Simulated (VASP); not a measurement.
Write the native input for VASP 6.6.1 that does the following.

```
Task                   : single point
Functional             : PBE
Potentials or basis    : VASP PAW PBE potentials, release 64 (Be, B, H)
Cutoff                 : 600 eV
k mesh                 : 4 × 4 × 4
Occupations            : gaussian, width 0.1 eV
Spin                   : no spin polarisation
Dipole correction      : no
Further INCAR settings : ALGO = Normal; EDIFF = 1e-06; NBANDS = 16
```

The structure of Be2BH6 lies in POSCAR:

```
Be2BH6
1.0
    0.0000000000      3.3333617500      3.3333617500
    3.3333617500      0.0000000000      3.3333617500
    3.3333617500      3.3333617500      0.0000000000
Be B H
2 1 6
Direct
    0.2500000000      0.2500000000      0.2500000000
    0.7500000000      0.7500000000      0.7500000000
    0.0000000000      0.0000000000      0.0000000000
    0.7500000000      0.2500000000      0.2500000000
    0.2500000000      0.7500000000      0.7500000000
    0.2500000000      0.7500000000      0.2500000000
    0.7500000000      0.2500000000      0.7500000000
    0.2500000000      0.2500000000      0.7500000000
    0.7500000000      0.7500000000      0.2500000000
```

This cell differs from its parent crystal: atoms taken out.

These files were run (other wordings do the same):

INCAR

```
PREC = Accurate
ENCUT = 600
EDIFF = 1E-6
ISMEAR = 0
SIGMA = 0.1
LREAL = F
LASPH = T
NELM = 120
ALGO = Normal
ISIF = 2
LWAVE = F
LCHARG = F
GGA = PE
NBANDS = 16
GGA_COMPAT = F
```

KPOINTS

```
regular mesh
0
Gamma
  4 4 4
```

Potentials or basis: VASP PAW PBE potentials, release 64 (Be, B, H).

Launch:

```console
$ cat potpaw_PBE.64/Be/POTCAR potpaw_PBE.64/B/POTCAR potpaw_PBE.64/H/POTCAR > POTCAR
$ mpirun -np 1 vasp_std > vasp.out
```

It gave:

```json
{"Pressure": "-22.6 GPa", "Band gap on the k mesh": "zero (an odd number of electrons rules out a gap without spin polarisation)"}
```

Caveat: the k points lie up to 0.41 Å⁻¹ apart, too coarse for converged energies and pressures of a metal; the cell differs from its parent crystal (atoms taken out); an odd number of electrons without spin polarisation forces a metal; a magnetic or distorted state may lie lower.

Run time: 26 s on 1 thread of Intel Xeon 8481C, with other jobs on the host, peak memory 0.23 GiB.
